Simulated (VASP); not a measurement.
# SiO2 in VASP: single point with PBE

Aim: the single point of SiO2 with PBE.

Everything below comes from runs of VASP 6.6.1. Logs are shortened: lines on timing, memory, paths and dates and some standing lists are left out, and cuts for length are marked.

## Step 1: The cell of the first run

The cell holds a slab with vacuum, 12 atoms: a = 4.231 Å, b = 4.231 Å, c = 18.044 Å, α = 90.00°, β = 90.00°, γ = 90.00°.

## Step 2: Single point, PBE

File INCAR:

```
PREC     = Accurate       # precision mode
ENCUT    = 520            # plane-wave cutoff, eV
EDIFF    = 1E-6           # SCF threshold, eV
ISMEAR   = 0              # smearing method
SIGMA    = 0.03           # smearing width, eV
LREAL    = F              # projectors in reciprocal space
LASPH    = T              # aspherical terms in the spheres
NELM     = 120            # most SCF steps
ALGO     = Normal         # electronic algorithm
ISIF     = 2              # what is computed and relaxed
LWAVE    = F              # write WAVECAR
LCHARG   = F              # write CHGCAR
LDIPOL   = T            
IDIPOL   = 3            
DIPOL    = 0.5 0.5 0.500
GGA      = PE             # functional
NBANDS   = 44             # bands
GGA_COMPAT= F            
NELMDL   = -8
```

File KPOINTS:

```
regular mesh
0
Gamma
  6 6 1
```

File POSCAR:

```
SiO2
1.0
    4.2309470343      0.0000000000      0.0000000000
    0.0000000000      4.2309470343      0.0000000000
    0.0000000000      0.0000000000     18.0441391104
Si O
4 8
Direct
    0.0000000000      0.0000000000      0.3670262617
    0.5000000000      0.5000000000      0.3670225700
    0.0000000000      0.0000000000      0.6329774279
    0.5000000000      0.5000000000      0.6329737361
    0.7499877068      0.7499877068      0.3241146671
    0.2500122932      0.2500122932      0.3241146671
    0.7500194997      0.2499805003      0.4099446255
    0.2499805003      0.7500194997      0.4099446255
    0.7499805060      0.7499805060      0.5900553755
    0.2500194940      0.2500194940      0.5900553755
    0.7500122976      0.2499877024      0.6758853342
    0.2499877024      0.7500122976      0.6758853342
```

Potentials or basis: VASP PAW PBE potentials, release 64 (Si, O).

Run with:

```
cat potpaw_PBE.64/Si/POTCAR potpaw_PBE.64/O/POTCAR > POTCAR
mpirun -np 1 vasp_std > vasp.out
```

OUTCAR:

```text
PREC = Accurate
   ENCUT = 520
   EDIFF = 1E-6
   ISMEAR = 0
   LREAL = F
   LASPH = T
   NELM = 120
   ISIF = 2
   GGA = PE
   NELMDL = -8

 ion  position               nearest neighbor table
   1  0.000  0.000  0.367-   7 1.68   8 1.68   5 1.68   6 1.68   2 2.99   2 2.99   2 2.99   2 2.99

   2  0.500  0.500  0.367-   5 1.68   6 1.68   7 1.68   8 1.68   1 2.99   1 2.99   1 2.99   1 2.99

   3  0.000  0.000  0.633-  11 1.68  12 1.68   9 1.68  10 1.68   4 2.99   4 2.99   4 2.99   4 2.99

   4  0.500  0.500  0.633-   9 1.68  10 1.68  11 1.68  12 1.68   3 2.99   3 2.99   3 2.99   3 2.99

   5  0.750  0.750  0.324-   2 1.68   1 1.68
   6  0.250  0.250  0.324-   2 1.68   1 1.68
   7  0.750  0.250  0.410-   1 1.68   2 1.68
   8  0.250  0.750  0.410-   1 1.68   2 1.68
   9  0.750  0.750  0.590-   4 1.68   3 1.68
  10  0.250  0.250  0.590-   4 1.68   3 1.68
  11  0.750  0.250  0.676-   3 1.68   4 1.68
  12  0.250  0.750  0.676-   3 1.68   4 1.68

  LATTYP: Found a simple tetragonal cell.
 ALAT       =     4.2309470343
 C/A-ratio  =     4.2647991015

  Lattice vectors:

 A1 = (   4.2309470343,   0.0000000000,   0.0000000000)
 A2 = (   0.0000000000,   4.2309470343,   0.0000000000)
 A3 = (   0.0000000000,   0.0000000000,  18.0441391104)

Analysis of symmetry for initial positions (statically):
=====================================================================
 Subroutine PRICEL returns:
 Original cell was already a primitive cell.

 Routine SETGRP: Setting up the symmetry group for a
 simple tetragonal supercell.

 Subroutine GETGRP returns: Found  8 space group operations
 (whereof  4 operations were pure point group operations)
 out of a pool of 16 trial point group operations.

The static configuration has the point symmetry C_2v.
 The point group associated with its full space group is D_2d.

Analysis of symmetry for dynamics (positions and initial velocities):
=====================================================================
 Subroutine PRICEL returns:
 Original cell was already a primitive cell.

 Routine SETGRP: Setting up the symmetry group for a
 simple tetragonal supercell.

 Subroutine GETGRP returns: Found  8 space group operations
 (whereof  4 operations were pure point group operations)
 out of a pool of 16 trial point group operations.

The dynamic configuration has the point symmetry C_2v.
 The point group associated with its full space group is D_2d.

 Subroutine INISYM returns: Found  8 space group operations
 (whereof  4 operations are pure point group operations),
 and found     1 'primitive' translations

----------------------------------------------------------------------------------------

                                     Primitive cell

  volume of cell :     323.0066

  direct lattice vectors                    reciprocal lattice vectors
     4.230947034  0.000000000  0.000000000     0.236353703  0.000000000  0.000000000
     0.000000000  4.230947034  0.000000000     0.000000000  0.236353703  0.000000000
     0.000000000  0.000000000 18.044139110     0.000000000  0.000000000  0.055419657

  length of vectors
     4.230947034  4.230947034 18.044139110     0.236353703  0.236353703  0.055419657

  position of ions in fractional coordinates (direct lattice)
     0.000000000  0.000000000  0.367026262
     0.500000000  0.500000000  0.367022570
     0.000000000  0.000000000  0.632977428
     0.500000000  0.500000000  0.632973736
     0.749987707  0.749987707  0.324114667
     0.250012293  0.250012293  0.324114667
     0.750019500  0.249980500  0.409944626
     0.249980500  0.750019500  0.409944626
     0.749980506  0.749980506  0.590055376
     0.250019494  0.250019494  0.590055376
     0.750012298  0.249987702  0.675885334
     0.249987702  0.750012298  0.675885334

  ion indices of the primitive-cell ions
   primitive index   ion index
                 1           1
                 2           2
                 3           3
                 4           4
                 5           5
                 6           6
                 7           7
                 8           8
                 9           9
                10          10
                11          11
                12          12

----------------------------------------------------------------------------------------

 KPOINTS: regular mesh

Automatic generation of k-mesh.
 Grid dimensions read from file:
 generate k-points for:    6    6    1

 Generating k-lattice:

  Cartesian coordinates                     Fractional coordinates (reciprocal lattice)
     0.039392284  0.000000000  0.000000000     0.166666667  0.000000000  0.000000000
     0.000000000  0.039392284  0.000000000     0.000000000  0.166666667  0.000000000
     0.000000000  0.000000000  0.055419657     0.000000000  0.000000000  1.000000000

  Length of vectors
     0.039392284  0.039392284  0.055419657

  Shift w.r.t. Gamma in fractional coordinates (k-lattice)
     0.000000000  0.000000000  0.000000000

 Subroutine IBZKPT returns following result:
 ===========================================

 Found     10 irreducible k-points:

 Following reciprocal coordinates:
            Coordinates               Weight
  0.000000  0.000000  0.000000      1.000000
  0.166667  0.000000  0.000000      4.000000
  0.333333  0.000000  0.000000      4.000000
  0.500000  0.000000  0.000000      2.000000
  0.166667  0.166667  0.000000      4.000000
  0.333333  0.166667  0.000000      8.000000
  0.500000  0.166667  0.000000      4.000000
  0.333333  0.333333  0.000000      4.000000
  0.500000  0.333333  0.000000      4.000000
  0.500000  0.500000  0.000000      1.000000
   k-points           NKPTS =     10   k-points in BZ     NKDIM =     10   number of bands    NBANDS=     44
   number of dos      NEDOS =    301   number of ions     NIONS =     12
   total plane-waves  NPLWV = 143360
   dimension x,y,z NGX =    32 NGY =   32 NGZ =  140
   dimension x,y,z NGXF=    64 NGYF=   64 NGZF=  280
   ions per type =               4   8
   NGX,Y,Z   is equivalent  to a cutoff of  12.57, 12.57, 12.90 a.u.
   NGXF,Y,Z  is equivalent  to a cutoff of  25.15, 25.15, 25.80 a.u.
 SYSTEM =  unknown system
   PREC   = accura    normal or accurate (medium, high low for compatibility)
   ISTART =      0    job   : 0-new  1-cont  2-samecut
   ICHARG =      2    charge: 1-file 2-atom 10-const
   ISPIN  =      1    spin polarized calculation?
   LNONCOLLINEAR =      F non collinear calculations
   LSORBIT =      F    spin-orbit coupling
   LASPH  =      T    aspherical Exc in radial PAW
   ENCUT  =  520.0 eV  38.22 Ry    6.18 a.u.   7.87  7.87 33.55*2*pi/ulx,y,z
   NELM   =    120;   NELMIN=  2; NELMDL= -8     # of ELM steps
   EDIFF  = 0.1E-05   stopping-criterion for ELM
   LREAL  =      F    real-space projection
   EDIFFG = 0.1E-04   stopping-criterion for IOM
   NSW    =      0    number of steps for IOM
   IBRION =     -1    ionic relax: 0-MD 1-quasi-New 2-CG
   NFREE  =      0    steps in history (QN), initial steepest desc. (CG)
   ISIF   =      2    stress and relaxation
   ISYM   =      2    0-nonsym 1-usesym 2-fastsym
   POTIM  = 0.5000    time-step for ionic-motion
   TEBEG  =    0.0;   TEEND  =   0.0 temperature during run
   PSTRESS=    0.0 pullay stress
   NELECT =      64.0000    total number of electrons
   NUPDOWN=      -1.0000    fix difference up-down
   EMIN   =  10.00;   EMAX   =-10.00  energy-range for DOS
   EFERMI =   0.00;   METHOD = LEGACY
   ISMEAR =     0;   SIGMA  =   0.03  broadening in eV -4-tet -1-fermi 0-gaus
   EFERMI_NEDOS =   21; number of points for ismear=-14 and -15
   IALGO  =     38    algorithm
   IMIX   =      4    mixing-type and parameters
     AMIX     =   0.40;   BMIX     =  1.00
     AMIX_MAG =   1.60;   BMIX_MAG =  1.00
  volume/ion in A,a.u.               =      26.92       181.65
  Fermi-wavevector in a.u.,A,eV,Ry     =   0.954401  1.803557 12.393301  0.910882
  Thomas-Fermi vector in A             =   2.083145
   LORBIT       =      0    0 simple, 1 ext, 2 COOP (PROOUT), +10 PAW based schemes
   GGA     = PE    functional components
   LHFCALC =     F    Hartree Fock is set to
   AEXX    =    0.0000 exact exchange contribution
   IVDW    =     0    specifies the selected vdW correction
   LEPSILON=     F    determine dielectric tensor
   LRPA    =     F    only Hartree local field effects (RPA)
 non-spin polarized calculation
 Gauss-broadening in eV      SIGMA  =   0.03
  energy-cutoff  :      520.00
  volume of cell :      323.01
 maximum number of plane-waves:      8720
 NGX is ok and might be reduce to    32
   NGX = 15   NGY = 15   NGZ = 67

 dipolmoment           0.000000      0.000000      0.000000 electrons x Angstroem

 number of electron      63.9999974 magnetization

 dipolmoment           0.000000      0.000000     -0.000000 electrons x Angstroem

 Free energy of the ion-electron system (eV)
  ---------------------------------------------------
  ext. energy  EPLUGINS =         0.00000000
  ---------------------------------------------------
  free energy    TOTEN  =       -91.08014093 eV

  energy without entropy =      -91.08014093  energy(sigma->0) =      -91.08014093

 E-fermi :  -3.3073     XC(G=0):  -4.9239

 val. band max:       -3.4797710885   @ k =   0.3333   0.1667   0.0000
 cond. band min:       0.6781754593   @ k =   0.0000   0.0000   0.0000
 fundamental gap:      4.1579465478
 Fermi energy:        -3.3073455727

 k-point     1 :       0.0000    0.0000    0.0000
  band No.  band energies     occupation
      1     -22.7813      2.00000
      2     -22.7693      2.00000
      3     -20.7521      2.00000
      4     -20.7521      2.00000
      5     -20.7497      2.00000
      6     -20.7497      2.00000
[... 36 lines left out ...]
     43       5.9504      0.00000
     44       6.7800      0.00000

 k-point     2 :       0.1667    0.0000    0.0000
  band No.  band energies     occupation
      1     -22.6708      2.00000
      2     -22.6591      2.00000
      3     -20.9238      2.00000
      4     -20.9215      2.00000
      5     -20.7155      2.00000
      6     -20.7155      2.00000
[... 36 lines left out ...]
     43       6.1746      0.00000
     44       6.9501      0.00000

 k-point     3 :       0.3333    0.0000    0.0000
  band No.  band energies     occupation
      1     -22.3549      2.00000
      2     -22.3445      2.00000
      3     -21.3586      2.00000
      4     -21.3532      2.00000
      5     -20.6224      2.00000
      6     -20.6196      2.00000
[... 318 lines left out ...]
     43       6.9256      0.00000
     44       6.9256      0.00000

 k-point    10 :       0.5000    0.5000    0.0000
  band No.  band energies     occupation
      1     -21.4170      2.00000
      2     -21.4170      2.00000
      3     -21.4134      2.00000
      4     -21.4134      2.00000
      5     -21.0233      2.00000
      6     -21.0233      2.00000
[... 36 lines left out ...]
     43       6.9745      0.00000
     44       6.9745      0.00000

------------------------ aborting loop because EDIFF is reached ----------------------------------------

 vacuum level on the upper side and lower side of the slab       (xc-potential included)        -0.129        -0.129

  FORCE on cell =-STRESS in cart. coord.  units (eV):
  Direction    XX          YY          ZZ          XY          YZ          ZX
  --------------------------------------------------------------------------------------
  -------------------------------------------------------------------------------------
  Total      -14.7260975    -14.7260975     -0.1520089      0.0000000      0.0000000      0.0000000
  in kB      -73.0443975    -73.0443975     -0.7539945      0.0000000      0.0000000      0.0000000
  external PRESSURE =     -48.9475965 kB  Pullay stress =       0.0000000 kB

 VOLUME and BASIS-vectors are now :
 -----------------------------------------------------------------------------
  energy-cutoff  :      520.00
  volume of cell :      323.01
      direct lattice vectors                 reciprocal lattice vectors
     4.230947034  0.000000000  0.000000000     0.236353703  0.000000000  0.000000000
     0.000000000  4.230947034  0.000000000     0.000000000  0.236353703  0.000000000
     0.000000000  0.000000000 18.044139110     0.000000000  0.000000000  0.055419657

 POSITION                                       TOTAL-FORCE (eV/Angst)
 -----------------------------------------------------------------------------------
      0.00000      0.00000      6.62267         0.000000     -0.000000     -0.000256
      2.11547      2.11547      6.62261         0.000000     -0.000000      0.003891
      0.00000      0.00000     11.42153         0.000000     -0.000000     -0.003891
      2.11547      2.11547     11.42147         0.000000     -0.000000      0.000256
      3.17316      3.17316      5.84837         0.001292      0.001292     -0.009243
      1.05779      1.05779      5.84837        -0.001292     -0.001292     -0.009243
      3.17329      1.05765      7.39710        -0.002596      0.002596      0.007501
      1.05765      3.17329      7.39710         0.002596     -0.002596      0.007501
      3.17313      3.17313     10.64704         0.002596      0.002596     -0.007501
      1.05782      1.05782     10.64704        -0.002596     -0.002596     -0.007501
      3.17326      1.05768     12.19577        -0.001292      0.001292      0.009243
      1.05768      3.17326     12.19577         0.001292     -0.001292      0.009243
 -----------------------------------------------------------------------------------
    total drift:                                0.000000      0.000000     -0.000104

  FREE ENERGIE OF THE ION-ELECTRON SYSTEM (eV)
  ---------------------------------------------------
  free  energy   TOTEN  =       -91.0801409340 eV

  energy  without entropy=      -91.0801409340  energy(sigma->0) =      -91.08014093

 vacuum level on the upper side and lower side of the slab         4.333         4.333
```

It took 5.5 min on 1 thread of Intel Xeon 8481C, shared host; peak memory 0.41 GiB.

Results:

| Quantity | Value |
| --- | --- |
| Free energy | -91.0801 eV |
| Largest force | 0.009 eV/Å |
| Band gap on the k mesh | 4.16 eV |

Forces on the atoms (eV/Å):
```
Si   0.000  0.000  0.000
Si   0.000  0.000  0.004
Si   0.000  0.000 -0.004
Si   0.000  0.000  0.000
O    0.001  0.001 -0.009
O   -0.001 -0.001 -0.009
O   -0.003  0.003  0.008
O    0.003 -0.003  0.008
O    0.003  0.003 -0.008
O   -0.003 -0.003 -0.008
O   -0.001  0.001  0.009
O    0.001 -0.001  0.009
```

Levels at points of the mesh, in eV from the valence-band top:
```
           k point  band 29  band 30  band 31  band 32  band 33  band 34  band 35  band 36
(0.00, 0.00, 0.00)    -0.43    -0.43    -0.29    -0.24     4.16     4.64     6.60     6.63
(0.50, 0.00, 0.00)    -0.02    -0.02    -0.02    -0.02     7.08     7.08     7.53     7.53
(0.50, 0.50, 0.00)    -0.47    -0.47    -0.40    -0.40     6.34     6.34     6.52     6.52
```
